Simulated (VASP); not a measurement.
# BAs (F-43m) in VASP: elastic constants with PBEsol

Aim: the elastic constants of BAs with PBEsol.

Program: VASP 6.6.1. These are calculated values, not measurements. Logs are shortened: lines on timing, memory, paths and dates and some standing lists are left out, and cuts for length are marked.

## Step 1: The cell of the first run

Symmetry: F-43m, No. 216, cubic system. The conventional cell has a = 4.768 Å, b = 4.768 Å, c = 4.768 Å, α = 90.00°, β = 90.00°, γ = 90.00°. B (site symmetry -43m) has 4 As at 2.06 Å within 2.7 Å. As (site symmetry -43m) has 4 B at 2.06 Å within 2.7 Å.

## Step 2: Elastic constants, PBEsol

INCAR reads:

```
SYSTEM = BAs
PREC     = Accurate       ! precision mode
ENCUT    = 600            ! plane-wave cutoff, eV
EDIFF    = 1E-8           ! SCF threshold, eV
ISMEAR   = 0              ! smearing method
SIGMA    = 0.05           ! smearing width, eV
LREAL    = .FALSE.        ! projectors in reciprocal space
LASPH    = .TRUE.         ! aspherical terms in the spheres
NELM     = 100            ! most SCF steps
ALGO     = Fast           ! electronic algorithm
ISIF     = 3              ! what is computed and relaxed
LWAVE    = .FALSE.        ! write WAVECAR
LCHARG   = .FALSE.        ! write CHGCAR
GGA      = PS             ! functional
IBRION   = 6              ! ionic algorithm
NFREE    = 2            
POTIM    = 0.015          ! step
NSW      = 1              ! ionic steps
```

KPOINTS reads:

```
regular mesh
0
G
  12 12 12
  0 0 0
```

POSCAR reads:

```
BAs
1.0
    0.0000000000      2.3839417728      2.3839417728
    2.3839417728      0.0000000000      2.3839417728
    2.3839417728      2.3839417728      0.0000000000
B As
1 1
Direct
    0.0000000000      0.0000000000      0.0000000000
    0.7500000000      0.7500000000      0.7500000000
```

Potentials or basis: VASP PAW PBE potentials, release 64 (B, As).

Started as:

```
cat potpaw_PBE.64/B/POTCAR potpaw_PBE.64/As/POTCAR > POTCAR
mpirun -np 1 vasp_std > vasp.out
```

OUTCAR:

```text
SYSTEM = BAs
   PREC = Accurate
   ENCUT = 600
   EDIFF = 1E-8
   ISMEAR = 0
   LREAL = .FALSE.
   LASPH = .TRUE.
   NELM = 100
   ISIF = 3
   GGA = PS
   IBRION = 6
   NFREE = 2
   POTIM = 0.015
   NSW = 1

 ion  position               nearest neighbor table
   1  0.000  0.000  0.000-   2 2.06   2 2.06   2 2.06   2 2.06
   2  0.750  0.750  0.750-   1 2.06   1 2.06   1 2.06   1 2.06

  LATTYP: Found a face centered cubic cell.
 ALAT       =     4.7678835456

  Lattice vectors:

 A1 = (   0.0000000000,   2.3839417728,   2.3839417728)
 A2 = (   2.3839417728,   0.0000000000,   2.3839417728)
 A3 = (   2.3839417728,   2.3839417728,   0.0000000000)

Analysis of symmetry for initial positions (statically):
=====================================================================
 Subroutine PRICEL returns:
 Original cell was already a primitive cell.

 Routine SETGRP: Setting up the symmetry group for a
 face centered cubic supercell.

 Subroutine GETGRP returns: Found 24 space group operations
 (whereof 24 operations were pure point group operations)
 out of a pool of 48 trial point group operations.

The static configuration has the point symmetry T_d .

Analysis of symmetry for dynamics (positions and initial velocities):
=====================================================================
 Subroutine PRICEL returns:
 Original cell was already a primitive cell.

 Routine SETGRP: Setting up the symmetry group for a
 face centered cubic supercell.

 Subroutine GETGRP returns: Found 24 space group operations
 (whereof 24 operations were pure point group operations)
 out of a pool of 48 trial point group operations.

The dynamic configuration has the point symmetry T_d .

 Subroutine INISYM returns: Found 24 space group operations
 (whereof 24 operations are pure point group operations),
 and found     1 'primitive' translations

----------------------------------------------------------------------------------------

                                     Primitive cell

  volume of cell :      27.0967

  direct lattice vectors                    reciprocal lattice vectors
     0.000000000  2.383941773  2.383941773    -0.209736666  0.209736666  0.209736666
     2.383941773  0.000000000  2.383941773     0.209736666 -0.209736666  0.209736666
     2.383941773  2.383941773  0.000000000     0.209736666  0.209736666 -0.209736666

  length of vectors
     3.371402787  3.371402787  3.371402787     0.363274562  0.363274562  0.363274562

  position of ions in fractional coordinates (direct lattice)
     0.000000000  0.000000000  0.000000000
     0.750000000  0.750000000  0.750000000

  ion indices of the primitive-cell ions
   primitive index   ion index
                 1           1
                 2           2

----------------------------------------------------------------------------------------

 KPOINTS: regular mesh

Automatic generation of k-mesh.
 Grid dimensions read from file:
 generate k-points for:   12   12   12

[... 109 lines left out ...]
  ext. energy  EPLUGINS =         0.00000000
  ---------------------------------------------------
  free energy    TOTEN  =       -12.20464183 eV

  energy without entropy =      -12.20464183  energy(sigma->0) =      -12.20464183

------------------------ aborting loop because EDIFF is reached ----------------------------------------

  FORCE on cell =-STRESS in cart. coord.  units (eV):
  Direction    XX          YY          ZZ          XY          YZ          ZX
  --------------------------------------------------------------------------------------
  -------------------------------------------------------------------------------------
  Total        0.1474497      0.1474497      0.1474497     -0.0000000     -0.0000000     -0.0000000
  in kB        8.7184170      8.7184170      8.7184170     -0.0000000     -0.0000000     -0.0000000
  external PRESSURE =       8.7184170 kB  Pullay stress =       0.0000000 kB
[... 89 lines left out ...]
  FREE ENERGIE OF THE ION-ELECTRON SYSTEM (eV)
  ---------------------------------------------------
  free  energy   TOTEN  =       -12.1970328848 eV

  energy  without entropy=      -12.1970328848  energy(sigma->0) =      -12.19703288

[... ionic steps 4 to 14 ...]

--------------------------------------- Ionic step       15  -------------------------------------------

 number of electron       8.0000000 magnetization

------------------------ aborting loop because EDIFF is reached ----------------------------------------
[... 67 lines left out ...]
--------------------------------------- Ionic step       17  -------------------------------------------

 number of electron       8.0000000 magnetization

 Free energy of the ion-electron system (eV)
  ---------------------------------------------------
  ext. energy  EPLUGINS =         0.00000000
  ---------------------------------------------------
  free energy    TOTEN  =       -12.20274894 eV

  energy without entropy =      -12.20274894  energy(sigma->0) =      -12.20274894

 E-fermi :   6.4537     XC(G=0): -10.7555

 val. band max:        6.2127929682   @ k =   0.0000   0.0000   0.0000
 cond. band min:       7.1803876403   @ k =   0.0000   0.4167   0.4167
 fundamental gap:      0.9675946722
 Fermi energy:         6.4536871599

 k-point     1 :       0.0000    0.0000    0.0000
  band No.  band energies     occupation
      1      -9.3827      2.00000
      2       6.0005      2.00000
      3       6.1077      2.00000
      4       6.2128      2.00000
      5       9.2725      0.00000
      6       9.3525      0.00000
      7       9.4355      0.00000
      8      10.8614      0.00000
[... 243 lines left out ...]
 k-point    24 :      -0.4167    0.1667    0.0000
  band No.  band energies     occupation
      1      -6.1889      2.00000
      2      -2.3325      2.00000
      3       2.0765      2.00000
      4       3.7490      2.00000
      5       9.2800      0.00000
      6      11.6143      0.00000
      7      12.0777      0.00000
      8      15.2809      0.00000

 [... further k-points ...]

------------------------ aborting loop because EDIFF is reached ----------------------------------------

  FORCE on cell =-STRESS in cart. coord.  units (eV):
  Direction    XX          YY          ZZ          XY          YZ          ZX
  --------------------------------------------------------------------------------------
  -------------------------------------------------------------------------------------
  Total        0.1476587      0.1512930      0.1512930      0.0000000     -0.1177244      0.0000000
  in kB        8.7307730      8.9456648      8.9456648      0.0000000     -6.9608169      0.0000000
  external PRESSURE =       8.8740342 kB  Pullay stress =       0.0000000 kB
[... 17 lines left out ...]
  FREE ENERGIE OF THE ION-ELECTRON SYSTEM (eV)
  ---------------------------------------------------
  free  energy   TOTEN  =       -12.2027489396 eV

  energy  without entropy=      -12.2027489396  energy(sigma->0) =      -12.20274894

 INTERNAL STRAIN TENSORS FROM STRAINED CELLS
 ============================================

 INTERNAL STRAIN TENSOR FOR ION    1 for displacements in x,y,z  (eV/Angst):
          X           Y           Z          XY          YZ          ZX
  --------------------------------------------------------------------------------
  x     0.00000    -0.00000    -0.00000     0.00000    -7.84972    -0.00000
  y     0.00000     0.00000    -0.00000     0.00000    -0.00000    -7.84979
  z     0.00000     0.00000    -0.00000    -7.84988    -0.00000     0.00000

 INTERNAL STRAIN TENSORS FROM DISPLACED ATOMS
 ============================================

 INTERNAL STRAIN TENSOR FOR ION    1 for displacements in x,y,z  (eV/Angst):
          X           Y           Z          XY          YZ          ZX
  --------------------------------------------------------------------------------
  x     0.00000     0.00000     0.00000     0.00000    -7.84388     0.00000
  y    -0.00000     0.00000    -0.00000     0.00000     0.00000    -7.84388
  z     0.00000     0.00000     0.00000    -7.84388     0.00000     0.00000

 INTERNAL STRAIN TENSOR FOR ION    2 for displacements in x,y,z  (eV/Angst):
          X           Y           Z          XY          YZ          ZX
  --------------------------------------------------------------------------------
  x     0.00000     0.00000     0.00000     0.00000     7.84925     0.00000
  y    -0.00000     0.00000    -0.00000     0.00000     0.00000     7.84925
  z     0.00000     0.00000     0.00000     7.84925     0.00000     0.00000

 Eigenvectors and eigenvalues of the dynamical matrix
 ----------------------------------------------------

   1 f  =   20.861787 THz   131.078476 2PiTHz  695.874321 cm-1    86.277381 meV
             X         Y         Z           dx          dy          dz
      0.000000  0.000000  0.000000     0.000000    0.934822    0.000000
      3.575913  3.575913  3.575913     0.000000   -0.355117    0.000000
[... 21 lines left out ...]
   6 f/i=    0.000226 THz     0.001420 2PiTHz    0.007541 cm-1     0.000935 meV
             X         Y         Z           dx          dy          dz
      0.000000  0.000000  0.000000     0.000000    0.000000   -0.355117
      3.575913  3.575913  3.575913     0.000000    0.000000   -0.934822

--------------------------------------------------------------------------------------------------------

 ELASTIC MODULI CONTR FROM IONIC RELAXATION (kBar)
 Direction    XX          YY          ZZ          XY          YZ          ZX
 --------------------------------------------------------------------------------
 XX          -0.0000     -0.0000     -0.0000     -0.0000     -0.0000      0.0000
 YY          -0.0000     -0.0000     -0.0000     -0.0000     -0.0000     -0.0000
 ZZ          -0.0000     -0.0000     -0.0000     -0.0000     -0.0000      0.0000
 XY          -0.0000     -0.0000     -0.0000   -216.3783      0.0000      0.0000
 YZ          -0.0000     -0.0000     -0.0000      0.0000   -216.3783      0.0000
 ZX           0.0000     -0.0000      0.0000      0.0000      0.0000   -216.3783
 --------------------------------------------------------------------------------

 TOTAL ELASTIC MODULI (kBar)
 Direction    XX          YY          ZZ          XY          YZ          ZX
 --------------------------------------------------------------------------------
 XX        2800.1177    752.4171    752.4171      0.0000     -0.0000     -0.0000
 YY         752.4171   2800.1177    752.4171     -0.0000     -0.0000     -0.0000
 ZZ         752.4171    752.4171   2800.1177     -0.0000     -0.0000     -0.0000
 XY           0.0000     -0.0000     -0.0000   1505.0574      0.0000      0.0000
 YZ          -0.0000     -0.0000     -0.0000      0.0000   1505.0574      0.0000
 ZX          -0.0000     -0.0000     -0.0000      0.0000      0.0000   1505.0574
 --------------------------------------------------------------------------------
```

Wall time 6.2 min (1 thread of Intel Xeon 6975P-C (Granite Rapids), shared host); peak memory 0.38 GiB.

Results:

```
Elastic constants C11, C12, C44                         : 281, 76, 151 GPa
Voigt bulk modulus                                      : 144 GPa
Highest phonon frequency at Γ, LO-TO splitting left out : 696 cm⁻¹
```

Phonon frequencies in cm⁻¹ (negative: imaginary):
| q point | frequencies |
| --- | --- |
| (0.000, 0.000, 0.000) | 0 0 0 696 696 696 |

Elastic tensor in Voigt notation (GPa, in the Cartesian axes of the cell as first typed):
```
281  76  76   0   0   0
 76 281  76   0   0   0
 76  76 281   0   0   0
  0   0   0 151   0   0
  0   0   0   0 151   0
  0   0   0   0   0 151
```

Clamped-ion elastic tensor (GPa):
```
281  76  76   0   0   0
 76 281  76   0   0   0
 76  76 281   0   0   0
  0   0   0 172   0   0
  0   0   0   0 172   0
  0   0   0   0   0 172
```

On the elastic constants: the cell is under a pressure of 0.87 GPa, the mean of the first three numbers on the first "in kB" line of OUTCAR. By convention, VASP's IBRION = 6 tables give the curvature of the energy in logarithmic strain, while the moduli and stability follow from the slopes of stress against strain. In a stressed cell the two differ by the pressure in the nine constants of the upper-left block (C11, C12, …, C33). So 0.87 GPa was added to those nine, and the others, such as C44, are unchanged. That makes C11 281 GPa in place of 280, and the Voigt bulk modulus 144 GPa in place of 143. The table in the OUTCAR excerpt is as VASP printed it.

Caveat: the PAW data sets were made with another functional, which shifts forces and pressure a little.
